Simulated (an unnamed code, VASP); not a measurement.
**Two plane-wave programs on B3C2Br**

Contents of INCAR:

```
SYSTEM = B3C2Br
PREC     = Accurate       ! precision mode
ENCUT    = 520            ! plane-wave cutoff, eV
EDIFF    = 1E-6           ! SCF threshold, eV
ISMEAR   = 0              ! smearing method
SIGMA    = 0.1            ! smearing width, eV
LREAL    = .False.        ! projectors in reciprocal space
LASPH    = .True.         ! aspherical terms in the spheres
NELM     = 150            ! most SCF steps
ALGO     = Normal         ! electronic algorithm
ISIF     = 2              ! what is computed and relaxed
LWAVE    = .False.        ! write WAVECAR
LCHARG   = .False.        ! write CHGCAR
ISPIN    = 2              ! spin polarisation
MAGMOM   = 0 0 0 1 1 0    ! initial moments
LORBIT   = 11             ! projections on sites
GGA      = PE             ! functional
NBANDS   = 25             ! bands
```

The input KPOINTS:

```
Automatic mesh
0
Gamma
  6 6 2
  0 0 0
```

File POSCAR:

```
B3C2Br
1.0
    2.7360057003      0.0000000000      0.0000000000
   -1.3680028501      2.3694504413      0.0000000000
    0.0000000000      0.0000000000     10.9424724781
B C Br
3 2 1
Direct
    0.6666666667      0.3333333333      0.3585667477
    0.3333333333      0.6666666667      0.6414332523
    0.0000000000      0.0000000000      0.5000000000
    0.6666666667      0.3333333333      0.6367468666
    0.3333333333      0.6666666667      0.3632531334
    0.0000000000      0.0000000000      0.0000000000
```

Input for the unnamed code:

```yaml
crystal:
  lattice:
    - [2.7360057003, 0.0, 0.0]
    - [-1.3680028501, 2.3694504413, 0.0]
    - [0.0, 0.0, 10.9424724781]
  atoms:
    - { symbol: B, position: [0.6666666667, 0.3333333333, 0.3585667477] }
    - { symbol: B, position: [0.3333333333, 0.6666666667, 0.6414332523] }
    - { symbol: B, position: [0.0, 0.0, 0.5] }
    - { symbol: C, position: [0.6666666667, 0.3333333333, 0.6367468666], spin: 1.0 }
    - { symbol: C, position: [0.3333333333, 0.6666666667, 0.3632531334], spin: 1.0 }
    - { symbol: Br, position: [0.0, 0.0, 0.0] }
basis:
  ecutwfc: 420
kpoints:
  mp_grid: { grid: [6, 6, 2] }
hamiltonian:
  xc: pbe
scf:
  occupations: { method: gaussian, width: 0.1 }
  lower_state_search: "off"
output:
  forces: true
  stress: true
  eigenvalues: true
  populations: true
magnetization:
  spin_polarized: true
```

Change from the starting cell: species swapped into the Li3LaBi2 type (P-3m1, No. 164).

Alike in both runs: task single point; functional PBE; k mesh 6 × 6 × 2; occupations gaussian, width 0.1 eV; collinear spin.

|  | VASP | unnamed code |
| --- | --- | --- |
| version | VASP 6.6.1 | unnamed code |
| potentials or method | VASP PAW PBE potentials, release 64 (B, C, Br) | scalar-relativistic, plane waves, PAW |
| plane-wave cutoff (eV) | 520 | 420 |
| valence electrons in the cell | 24 | 24 |

```csv
,VASP,unnamed code,unnamed code less VASP
gap on the k mesh at the Fermi level (eV),none,none,-
pressure (GPa),0.2,0.1,-0.06
"traceless stress, the component that is largest in VASP (GPa)",0.15,0.25,+0.097
rms of the force components (eV/Å),0.006,0.006,-0.0005
net moment per atom (μB),0.00,0.00,0.000
```

Atom by atom the forces differ by 0.000 eV/Å (rms over components). A gap of «none» marks a metal or a gap that the smearing closes. The unnamed code's warnings: filled band counts differ across k points, seeded moment not kept.

The k mesh is coarse, so the values compare programs but aren't converged.

Time and hardware:

|  | unnamed code | VASP |
| --- | --- | --- |
| wall time | 4.5 s | not given |
| run on | 1 thread | 1 core |
| processor | Arm Neoverse V2 | Intel Xeon 6975P-C (Granite Rapids) |
| launch command | `dft run input.yaml --threads 1 --pin off --max-ram 2560MiB --backend cpu --events-out ev --progress --plain --runs-dir out` | `mpirun -np 1 vasp_std > vasp.out` |

Each run was timed once on a host shared with other jobs, which can slow it. A run may also have computed things that aren't shown. The unnamed code was a development build. These times show the scale of the cost.
